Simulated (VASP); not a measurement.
**MgF2: relaxation of the atoms with PBE**

The system is MgF2, a slab with vacuum.

```
Mg F
1.0
     4.69682    0.00000    0.00000
     0.00000    4.69682    0.00000
     0.00000    0.00000   21.74368
Mg F
6 12
Direct
  0.00000 0.00000 0.32193
  0.50000 0.50000 0.39316
  0.00000 0.00000 0.46439
  0.50000 0.50000 0.53561
  0.00000 0.00000 0.60684
  0.50000 0.50000 0.67807
  0.69700 0.69700 0.32193
  0.30300 0.30300 0.32193
  0.80300 0.19700 0.39316
  0.19700 0.80300 0.39316
  0.69700 0.69700 0.46439
  0.30300 0.30300 0.46439
  0.80300 0.19700 0.53561
  0.19700 0.80300 0.53561
  0.69700 0.69700 0.60684
  0.30300 0.30300 0.60684
  0.80300 0.19700 0.67807
  0.19700 0.80300 0.67807
```

```json
{"Program": "VASP 6.6.1", "Task": "relaxation of the atoms", "Functional": "PBE", "Potentials or basis": "VASP PAW PBE potentials, release 64 (Mg, F)", "Cutoff": "520 eV", "k mesh": "4 × 4 × 1", "Occupations": "gaussian, width 0.03 eV", "Spin": "no spin polarisation", "Dipole correction": "yes", "Further INCAR settings": "ALGO = Normal; EDIFF = 1e-07; NELMDL = -8; IBRION = 2; EDIFFG = -0.08; NSW = 80"}
```

```yaml
Energy_gained_by_relaxing: 52.9 meV/atom
Ionic_steps: 8
Largest_force_after_relaxing: 0.070 eV/Å
Band_gap_on_the_k_mesh: 6.02 eV
```

Forces on the atoms (eV/Å):
```
Mg   0.000  0.000  0.004
Mg   0.000  0.000  0.063
Mg   0.000  0.000  0.014
Mg   0.000  0.000 -0.014
Mg   0.000  0.000 -0.063
Mg   0.000  0.000 -0.004
F    0.015  0.015  0.006
F   -0.015 -0.015  0.006
F    0.012 -0.012  0.068
F   -0.012  0.012  0.068
F   -0.011 -0.011 -0.007
F    0.011  0.011 -0.007
F    0.011 -0.011  0.007
F   -0.011  0.011  0.007
F   -0.012 -0.012 -0.068
F    0.012  0.012 -0.068
F   -0.015  0.015 -0.006
F    0.015 -0.015 -0.006
```

The path:
```tsv
step	energy change (eV)	largest force (eV/Å)	pressure (GPa)
1	0.0000	1.9924	-1.77
2	-0.5766	0.7700	-1.26
3	-0.6840	0.8344	-0.79
4	-0.8402	0.4022	-0.76
5	-0.8565	0.4573	-0.72
6	-0.9104	0.2194	-0.69
7	-0.9378	0.2471	-0.65
8	-0.9527	0.0697	-0.65
```

Final structure:
```
CELL_PARAMETERS angstrom
4.69682 0.00000 0.00000
0.00000 4.69682 0.00000
0.00000 0.00000 21.74368
ATOMIC_POSITIONS crystal
Mg 0.00000 0.00000 0.33321
Mg 0.50000 0.50000 0.38485
Mg 0.00000 0.00000 0.46913
Mg 0.50000 0.50000 0.53087
Mg 0.00000 0.00000 0.61515
Mg 0.50000 0.50000 0.66679
F 0.71797 0.71797 0.31985
F 0.28203 0.28203 0.31985
F 0.79750 0.20250 0.39599
F 0.20250 0.79750 0.39599
F 0.69804 0.69804 0.46181
F 0.30196 0.30196 0.46181
F 0.80196 0.19804 0.53819
F 0.19804 0.80196 0.53819
F 0.70250 0.70250 0.60401
F 0.29750 0.29750 0.60401
F 0.78203 0.21797 0.68015
F 0.21797 0.78203 0.68015
```

Levels at points of the mesh, in eV from the valence-band top:
| k point | band 44 | band 45 | band 46 | band 47 | band 48 | band 49 | band 50 | band 51 | band 52 | band 53 |
| --- | --- | --- | --- | --- | --- | --- | --- | --- | --- | --- |
| (0.00, 0.00, 0.00) | -0.27 | -0.27 | -0.17 | -0.17 | 0.00 | 6.02 | 6.19 | 7.72 | 8.36 | 8.56 |
| (0.50, 0.00, 0.00) | -0.34 | -0.31 | -0.31 | -0.23 | -0.23 | 7.47 | 7.47 | 8.65 | 8.65 | 9.62 |
| (0.50, 0.50, 0.00) | -0.40 | -0.27 | -0.27 | -0.15 | -0.15 | 8.24 | 8.24 | 9.83 | 9.83 | 10.47 |

It took 15 min on 4 MPI ranks on Intel(R) Xeon(R) Platinum 8259CL CPU @ 2.50GHz (Skylake/Cascade Lake), with other jobs on the host, peak memory 0.59 GiB a rank.

Caveat: the relaxation stopped at a loose force limit of 0.08 eV/Å, so its end isn't a converged minimum.
